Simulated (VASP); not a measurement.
A run of VASP 6.6.1 is set up as follows.

INCAR

```
  PREC = Accurate
  ENCUT = 500
  EDIFF = 1E-6
  ISMEAR = -1
  SIGMA = 0.05
  LREAL = F
  LASPH = T
  NELM = 120
  ALGO = Normal
  ISIF = 2
  LWAVE = F
  LCHARG = F
  GGA = PE
  NBANDS = 8
  GGA_COMPAT = F
```

File KPOINTS:

```
regular mesh
0
Gamma
  17 17 17
```

Contents of POSCAR:

```
Al
1.0
   -0.0605937986      1.9894963871      1.9894963871
    1.9894963871     -0.0605937986      1.9894963871
    1.9894963871      1.9894963871     -0.0605937986
Al
1
Direct
    0.0000000000      0.0000000000      0.0000000000
```

Potentials or basis: VASP PAW PBE potentials, release 64 (Al).

The run is started by

```sh
$ cat potpaw_PBE.64/Al/POTCAR > POTCAR
$ mpirun -np 1 vasp_std > vasp.out
```

Question: What does it give for the pressure?

Answer: 0.3 GPa.

Question: Predict the band gap on the k mesh.

Answer: Zero (an odd number of electrons rules out a gap without spin polarisation).

Stress tensor (GPa, compression positive):
```
0.26 1.16 1.16
1.16 0.26 1.16
1.16 1.16 0.26
```

Time and hardware: the PBE single point behind this took 56 s of wall time on one MPI rank of Intel Xeon Platinum 8375C (Ice Lake). The host was shared with other jobs.
